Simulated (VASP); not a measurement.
# TiSe2 in VASP: notebook

Aim: see how the results for TiSe2 move with the level of theory and the settings. Levels: PBE+D3(BJ), PBE, r2SCAN+D3(BJ), r2SCAN. Tasks: single point.

Program: VASP 6.6.1. These are calculated values, not measurements. Logs are shortened: lines on timing, memory, paths and dates and some standing lists are left out, and cuts for length are marked.

## (1) The cell of the first run

The cell holds a slab with vacuum, 6 atoms: a = 3.515 Å, b = 3.515 Å, c = 41.905 Å, α = 90.00°, β = 90.00°, γ = 120.00°.

## (2) Single point, PBE+D3(BJ)

INCAR reads:

```
PREC     = Accurate       # precision mode
ENCUT    = 400            # plane-wave cutoff, eV
EDIFF    = 1E-6           # SCF threshold, eV
ISMEAR   = 0              # smearing method
SIGMA    = 0.05           # smearing width, eV
LREAL    = False          # projectors in reciprocal space
LASPH    = True           # aspherical terms in the spheres
NELM     = 120            # most SCF steps
ALGO     = Normal         # electronic algorithm
ISIF     = 2              # what is computed and relaxed
LWAVE    = False          # write WAVECAR
LCHARG   = True           # write CHGCAR
LDIPOL   = True         
IDIPOL   = 3            
DIPOL    = 0.5 0.5 0.455
GGA      = PE             # functional
IVDW     = 12             # dispersion correction
LELF     = True           # ELF
LVHAR    = True         
LVACPOTAV= True         
NBANDS   = 33             # bands
GGA_COMPAT= False        
NELMDL   = -8
```

KPOINTS reads:

```
Automatic mesh
0
Gamma
  12 12 1
```

POSCAR reads:

```
TiSe2
1.0
    3.5146909451     -0.0000000003      0.0000000000
   -1.7573454723      3.0438116451      0.0000000000
    0.0000000000      0.0000000000     41.9050423468
Se Ti
4 2
Direct
    0.6666666667      0.3333333333      0.3473579418
    0.3333333333      0.6666666667      0.4211681094
    0.6666666667      0.3333333333      0.4881506795
    0.3333333333      0.6666666667      0.5619608470
    0.0000000000      0.0000000000      0.3844780588
    0.0000000000      0.0000000000      0.5248407300
```

Potentials or basis: VASP PAW PBE potentials, release 64 (Se, Ti_sv).

The run is started by

```console
$ cat potpaw_PBE.64/Se/POTCAR potpaw_PBE.64/Ti_sv/POTCAR > POTCAR
$ mpirun -np 1 vasp_std > vasp.out
```

OUTCAR:

```text
PREC = Accurate
   ENCUT = 400
   EDIFF = 1E-6
   ISMEAR = 0
   LREAL = False
   LASPH = True
   NELM = 120
   ISIF = 2
   GGA = PE
   IVDW = 12
   NELMDL = -8
 IVDW          = 12

 ion  position               nearest neighbor table
   1  0.667  0.333  0.347-   5 2.56   5 2.56   5 2.56
   2  0.333  0.667  0.421-   5 2.55   5 2.55   5 2.55
   3  0.667  0.333  0.488-   6 2.55   6 2.55   6 2.55
   4  0.333  0.667  0.562-   6 2.56   6 2.56   6 2.56
   5  0.000  0.000  0.384-   2 2.55   2 2.55   2 2.55   1 2.56   1 2.56   1 2.56
   6  0.000  0.000  0.525-   3 2.55   3 2.55   3 2.55   4 2.56   4 2.56   4 2.56

  LATTYP: Found a hexagonal cell.
 ALAT       =     3.5146909451
 C/A-ratio  =    11.9228242259

  Lattice vectors:

 A1 = (   3.5146909451,  -0.0000000003,   0.0000000000)
 A2 = (  -1.7573454723,   3.0438116451,   0.0000000000)
 A3 = (   0.0000000000,   0.0000000000,  41.9050423468)

Analysis of symmetry for initial positions (statically):
=====================================================================
 Subroutine PRICEL returns:
 Original cell was already a primitive cell.

 Routine SETGRP: Setting up the symmetry group for a
 hexagonal supercell.

 Subroutine GETGRP returns: Found 12 space group operations
 (whereof  6 operations were pure point group operations)
 out of a pool of 24 trial point group operations.

The static configuration has the point symmetry C_3v.
 The point group associated with its full space group is D_3d.

Analysis of symmetry for dynamics (positions and initial velocities):
=====================================================================
 Subroutine PRICEL returns:
 Original cell was already a primitive cell.

 Routine SETGRP: Setting up the symmetry group for a
 hexagonal supercell.

 Subroutine GETGRP returns: Found 12 space group operations
 (whereof  6 operations were pure point group operations)
 out of a pool of 24 trial point group operations.

The dynamic configuration has the point symmetry C_3v.
 The point group associated with its full space group is D_3d.

 Subroutine INISYM returns: Found 12 space group operations
 (whereof  6 operations are pure point group operations),
 and found     1 'primitive' translations

----------------------------------------------------------------------------------------

                                     Primitive cell

  volume of cell :     448.3025

  direct lattice vectors                    reciprocal lattice vectors
     3.514690945 -0.000000000  0.000000000     0.284520038  0.164267720  0.000000000
    -1.757345472  3.043811645  0.000000000     0.000000000  0.328535441  0.000000000
     0.000000000  0.000000000 41.905042347     0.000000000  0.000000000  0.023863477

  length of vectors
     3.514690945  3.514690945 41.905042347     0.328535441  0.328535441  0.023863477

  position of ions in fractional coordinates (direct lattice)
     0.666666667  0.333333333  0.347357942
     0.333333333  0.666666667  0.421168109
     0.666666667  0.333333333  0.488150680
     0.333333333  0.666666667  0.561960847
     0.000000000  0.000000000  0.384478059
     0.000000000  0.000000000  0.524840730

  ion indices of the primitive-cell ions
   primitive index   ion index
                 1           1
                 2           2
                 3           3
                 4           4
                 5           5
                 6           6

----------------------------------------------------------------------------------------

 KPOINTS: Automatic mesh

Automatic generation of k-mesh.
 Grid dimensions read from file:
 generate k-points for:   12   12    1

 Generating k-lattice:

  Cartesian coordinates                     Fractional coordinates (reciprocal lattice)
     0.023710003  0.013688977  0.000000000     0.083333333  0.000000000  0.000000000
     0.000000000  0.027377953  0.000000000     0.000000000  0.083333333  0.000000000
     0.000000000  0.000000000  0.023863477     0.000000000  0.000000000  1.000000000

  Length of vectors
     0.027377953  0.027377953  0.023863477

  Shift w.r.t. Gamma in fractional coordinates (k-lattice)
     0.000000000  0.000000000  0.000000000

 Subroutine IBZKPT returns following result:
 ===========================================

 Found     19 irreducible k-points:

 Following reciprocal coordinates:
            Coordinates               Weight
  0.000000  0.000000  0.000000      1.000000
  0.083333  0.000000  0.000000      6.000000
  0.166667  0.000000  0.000000      6.000000
  0.250000  0.000000  0.000000      6.000000
  0.333333  0.000000  0.000000      6.000000
  0.416667 -0.000000  0.000000      6.000000
[... 11 lines left out ...]
  0.333333  0.250000  0.000000     12.000000
  0.333333  0.333333  0.000000      2.000000
   k-points           NKPTS =     19   k-points in BZ     NKDIM =     19   number of bands    NBANDS=     33
   number of dos      NEDOS =    301   number of ions     NIONS =      6
   total plane-waves  NPLWV = 161280
   dimension x,y,z NGX =    24 NGY =   24 NGZ =  280
   dimension x,y,z NGXF=    48 NGYF=   48 NGZF=  560
   ions per type =               4   2
   NGX,Y,Z   is equivalent  to a cutoff of  11.35, 11.35, 11.11 a.u.
   NGXF,Y,Z  is equivalent  to a cutoff of  22.70, 22.70, 22.22 a.u.
 SYSTEM =  unknown system
   PREC   = accura    normal or accurate (medium, high low for compatibility)
   ISTART =      0    job   : 0-new  1-cont  2-samecut
   ICHARG =      2    charge: 1-file 2-atom 10-const
   ISPIN  =      1    spin polarized calculation?
   LNONCOLLINEAR =      F non collinear calculations
   LSORBIT =      F    spin-orbit coupling
   LASPH  =      T    aspherical Exc in radial PAW
   ENCUT  =  400.0 eV  29.40 Ry    5.42 a.u.   5.73  5.73 68.34*2*pi/ulx,y,z
   NELM   =    120;   NELMIN=  2; NELMDL= -8     # of ELM steps
   EDIFF  = 0.1E-05   stopping-criterion for ELM
   LREAL  =      F    real-space projection
   EDIFFG = 0.1E-04   stopping-criterion for IOM
   NSW    =      0    number of steps for IOM
   IBRION =     -1    ionic relax: 0-MD 1-quasi-New 2-CG
   NFREE  =      0    steps in history (QN), initial steepest desc. (CG)
   ISIF   =      2    stress and relaxation
   ISYM   =      2    0-nonsym 1-usesym 2-fastsym
   POTIM  = 0.5000    time-step for ionic-motion
   TEBEG  =    0.0;   TEEND  =   0.0 temperature during run
   PSTRESS=    0.0 pullay stress
   NELECT =      48.0000    total number of electrons
   NUPDOWN=      -1.0000    fix difference up-down
   EMIN   =  10.00;   EMAX   =-10.00  energy-range for DOS
   EFERMI =   0.00;   METHOD = LEGACY
   ISMEAR =     0;   SIGMA  =   0.05  broadening in eV -4-tet -1-fermi 0-gaus
   EFERMI_NEDOS =   21; number of points for ismear=-14 and -15
   IALGO  =     38    algorithm
   IMIX   =      4    mixing-type and parameters
     AMIX     =   0.40;   BMIX     =  1.00
     AMIX_MAG =   1.60;   BMIX_MAG =  1.00
  volume/ion in A,a.u.               =      74.72       504.22
  Fermi-wavevector in a.u.,A,eV,Ry     =   0.777377  1.469029  8.222198  0.604315
  Thomas-Fermi vector in A             =   1.880051
   LORBIT       =      0    0 simple, 1 ext, 2 COOP (PROOUT), +10 PAW based schemes
   GGA     = PE    functional components
   LHFCALC =     F    Hartree Fock is set to
   AEXX    =    0.0000 exact exchange contribution
   IVDW    =    12    specifies the selected vdW correction
   LEPSILON=     F    determine dielectric tensor
   LRPA    =     F    only Hartree local field effects (RPA)
 non-spin polarized calculation
 Gauss-broadening in eV      SIGMA  =   0.05
  energy-cutoff  :      400.00
  volume of cell :      448.30
 maximum number of plane-waves:      8192
 NGX is ok and might be reduce to    24

 number of electron      48.0000006 magnetization

 dipolmoment           0.000000      0.000000     -0.000003 electrons x Angstroem

 Free energy of the ion-electron system (eV)
  ---------------------------------------------------
  ext. energy  EPLUGINS =         0.00000000
  ---------------------------------------------------
  free energy    TOTEN  =       -36.33642442 eV

  energy without entropy =      -36.33430124  energy(sigma->0) =      -36.33536283

 E-fermi :  -2.4447     XC(G=0):  -3.1539

 val. band max:       -2.4756772126   @ k =   0.4167  -0.0000   0.0000
 cond. band min:      -2.4313320293   @ k =   0.0833   0.0000   0.0000
 fundamental gap:      0.0443451833
 Fermi energy:        -2.4447446046

 k-point     1 :       0.0000    0.0000    0.0000
  band No.  band energies     occupation
      1     -60.0087      2.00000
      2     -60.0084      2.00000
      3     -36.2432      2.00000
      4     -36.2431      2.00000
      5     -36.2278      2.00000
      6     -36.2278      2.00000
[... 25 lines left out ...]
     32       0.9991      0.00000
     33       1.2025      0.00000

 k-point     2 :       0.0833    0.0000    0.0000
  band No.  band energies     occupation
      1     -60.0081      2.00000
      2     -60.0080      2.00000
      3     -36.2418      2.00000
      4     -36.2418      2.00000
      5     -36.2341      2.00000
      6     -36.2340      2.00000
[... 25 lines left out ...]
     32       0.8128      0.00000
     33       0.9114      0.00000
[... 574 lines left out ...]
     32       0.4549      0.00000
     33       0.7187      0.00000

 k-point    19 :       0.3333    0.3333    0.0000
  band No.  band energies     occupation
      1     -59.9994      2.00000
      2     -59.9993      2.00000
      3     -36.2922      2.00000
      4     -36.2922      2.00000
      5     -36.2917      2.00000
      6     -36.2916      2.00000
[... 25 lines left out ...]
     32       0.3378      0.00000
     33       0.8117      0.00000

------------------------ aborting loop because EDIFF is reached ----------------------------------------

 vacuum level on the upper side and lower side of the slab       (xc-potential included)        -0.120        -0.119

 Edisp (eV)   -2.20834

 E8    (eV) :    -0.9906

  FORCE on cell =-STRESS in cart. coord.  units (eV):
  Direction    XX          YY          ZZ          XY          YZ          ZX
  --------------------------------------------------------------------------------------
  -------------------------------------------------------------------------------------
  Total      -1.05255    -1.05255    -0.03581     0.00000     0.00000     0.00000
  in kB      -3.76170    -3.76170    -0.12800     0.00000     0.00000     0.00000
  external pressure =       -2.55 kB  Pullay stress =        0.00 kB

 VOLUME and BASIS-vectors are now :
 -----------------------------------------------------------------------------
  energy-cutoff  :      400.00
  volume of cell :      448.30
      direct lattice vectors                 reciprocal lattice vectors
     3.514690945 -0.000000000  0.000000000     0.284520038  0.164267720  0.000000000
    -1.757345472  3.043811645  0.000000000     0.000000000  0.328535441  0.000000000
     0.000000000  0.000000000 41.905042347     0.000000000  0.000000000  0.023863477

 POSITION                                       TOTAL-FORCE (eV/Angst)
 -----------------------------------------------------------------------------------
      1.75735      1.01460     14.55605        -0.000000      0.000000     -0.023908
     -0.00000      2.02921     17.64907         0.000000      0.000000      0.024569
      1.75735      1.01460     20.45597        -0.000000      0.000000     -0.024569
     -0.00000      2.02921     23.54899        -0.000000     -0.000000      0.023908
      0.00000      0.00000     16.11157        -0.000000      0.000000      0.000064
      0.00000      0.00000     21.99347         0.000000     -0.000000     -0.000064
 -----------------------------------------------------------------------------------
    total drift:                               -0.000000      0.000000     -0.000149

  FREE ENERGIE OF THE ION-ELECTRON SYSTEM (eV)
  ---------------------------------------------------
  free  energy   TOTEN  =       -38.5447675381 eV

  energy  without entropy=      -38.5426443621  energy(sigma->0) =      -38.54370595

 vacuum level on the upper side and lower side of the slab         2.936         2.936
```

Wall time 13 min (1 thread of Intel Xeon 8259CL, shared host); peak memory 0.51 GiB.

What came out:

| Quantity | Value |
| --- | --- |
| Free energy | -38.5448 eV |
| Largest force | 0.025 eV/Å |
| Band gap on the k mesh | zero (bands 24 and 25 overlap by 0.57 eV) |
| Dispersion energy per atom | -0.368 eV |
| Work function of the upper face | 5.38 eV |
| Work function of the lower face | 5.38 eV |

Forces in eV/Å, atoms in the order of the input:
```
Se   0.000  0.000 -0.024
Se   0.000  0.000  0.025
Se   0.000  0.000 -0.025
Se   0.000  0.000  0.024
Ti   0.000  0.000  0.000
Ti   0.000  0.000  0.000
```

Levels at points of the mesh, in eV from the Fermi level:
```csv
k point,band 20,band 21,band 22,band 23,band 24,band 25,band 26,band 27,band 28,band 29
"(0.00, 0.00, 0.00)",-0.59,0.43,0.43,0.50,0.50,0.51,0.51,0.57,0.57,0.76
"(0.50, 0.00, 0.00)",-2.24,-2.20,-1.48,-1.17,-0.94,-0.08,0.07,1.42,1.42,1.80
```

## (3) Single point, PBE+D3(BJ)

This run uses another cell than the first one.

INCAR reads:

```
  PREC = Accurate
  ENCUT = 400
  EDIFF = 1E-6
  ISMEAR = 0
  SIGMA = 0.05
  LREAL = False
  LASPH = True
  NELM = 120
  ALGO = Normal
  ISIF = 2
  LWAVE = False
  LCHARG = True
  LDIPOL = True
  IDIPOL = 3
  DIPOL = 0.5 0.5 0.455
  GGA = PE
  IVDW = 12
  LELF = True
  LVHAR = True
  LVACPOTAV = True
  NBANDS = 33
  GGA_COMPAT = False
  NELMDL = -8
```

KPOINTS is that of step 2.

POSCAR reads:

```
TiSe2
1.0
    3.5360000001      0.0000000000      0.0000000000
   -1.7680000001      3.0622658279      0.0000000000
    0.0000000000      0.0000000000     41.9368831968
Se Ti
4 2
Direct
    0.6666666667      0.3333333333      0.3479063353
    0.3333333333      0.6666666667      0.4212011177
    0.6666666667      0.3333333333      0.4881865214
    0.3333333333      0.6666666667      0.5614813037
    0.0000000000      0.0000000000      0.3847516120
    0.0000000000      0.0000000000      0.5246360270
```

Potentials or basis: VASP PAW PBE potentials, release 64 (Se, Ti_sv).

The run is started by

```console
$ cat potpaw_PBE.64/Se/POTCAR potpaw_PBE.64/Ti_sv/POTCAR > POTCAR
$ mpirun -np 1 vasp_std > vasp.out
```

It took 12 min on 1 thread of Intel Xeon 8259CL, shared host; peak memory 0.51 GiB.

Results (log left out):

* Free energy: -38.5300 eV
* Largest force: 0.025 eV/Å
* Band gap on the k mesh: zero (bands 24 and 25 overlap by 0.52 eV)
* Dispersion energy per atom: -0.364 eV
* Work function of the upper face: 5.40 eV
* Work function of the lower face: 5.40 eV

Forces in eV/Å, atoms in the order of the input:
```
Se   0.000  0.000 -0.025
Se   0.000  0.000  0.023
Se   0.000  0.000 -0.023
Se   0.000  0.000  0.025
Ti   0.000  0.000  0.002
Ti   0.000  0.000 -0.002
```

Levels at points of the mesh, in eV from the Fermi level:
```csv
k point,band 22,band 23,band 24,band 25,band 26,band 27
"(0.00, 0.00, 0.00)",0.38,0.47,0.47,0.49,0.49,0.53
"(0.50, 0.00, 0.00)",-1.44,-1.21,-0.97,-0.05,0.09,1.37
```

## (4) Single point, PBE

This run uses another cell than the first one.

INCAR reads:

```
PREC = Accurate
ENCUT = 400
EDIFF = 1E-6
ISMEAR = 0
SIGMA = 0.05
LREAL = F
LASPH = T
NELM = 120
ALGO = Normal
ISIF = 2
LWAVE = F
LCHARG = F
LDIPOL = T
IDIPOL = 3
DIPOL = 0.5 0.5 0.455
GGA = PE
NBANDS = 33
GGA_COMPAT = F
NELMDL = -8
```

KPOINTS reads:

```
regular mesh
0
Gamma
  12 12 1
```

POSCAR reads:

```
TiSe2
1.0
    3.5442885271      0.0000000000      0.0000000000
   -1.7721442636      3.0694439028      0.0000000000
    0.0000000000      0.0000000000     41.9050423468
Se Ti
4 2
Direct
    0.6666666667      0.3333333333      0.3379643452
    0.3333333333      0.6666666667      0.4117108887
    0.6666666667      0.3333333333      0.4976079002
    0.3333333333      0.6666666667      0.5713544437
    0.0000000000      0.0000000000      0.3748880043
    0.0000000000      0.0000000000      0.5344307846
```

The run is started by

```console
$ cat potpaw_PBE.64/Se/POTCAR potpaw_PBE.64/Ti_sv/POTCAR > POTCAR
$ mpirun -np 1 vasp_std > vasp.out
```

Wall time 13 min (1 thread of Intel Xeon 8259CL, shared host); peak memory 0.5 GiB.

It converged, with:

| Quantity | Value |
| --- | --- |
| Free energy | -36.4008 eV |
| Largest force | 0.023 eV/Å |
| Band gap on the k mesh | zero (bands 24 and 25 overlap by 0.50 eV) |

Forces in eV/Å, atoms in the order of the input:
```
Se   0.000  0.000 -0.023
Se   0.000  0.000  0.022
Se   0.000  0.000 -0.022
Se   0.000  0.000  0.023
Ti   0.000  0.000  0.001
Ti   0.000  0.000 -0.001
```

Levels at points of the mesh, in eV from the Fermi level:
```csv
k point,band 20,band 21,band 22,band 23,band 24,band 25,band 26,band 27,band 28,band 29
"(0.00, 0.00, 0.00)",-0.96,0.47,0.47,0.47,0.47,0.47,0.47,0.50,0.50,0.77
"(0.50, 0.00, 0.00)",-2.26,-2.00,-1.68,-1.07,-1.02,-0.03,0.05,1.35,1.35,1.71
```

(Continued in part 2 of 3.)

The gap in the log of VASP goes by the Fermi energy; the results here count the filled bands.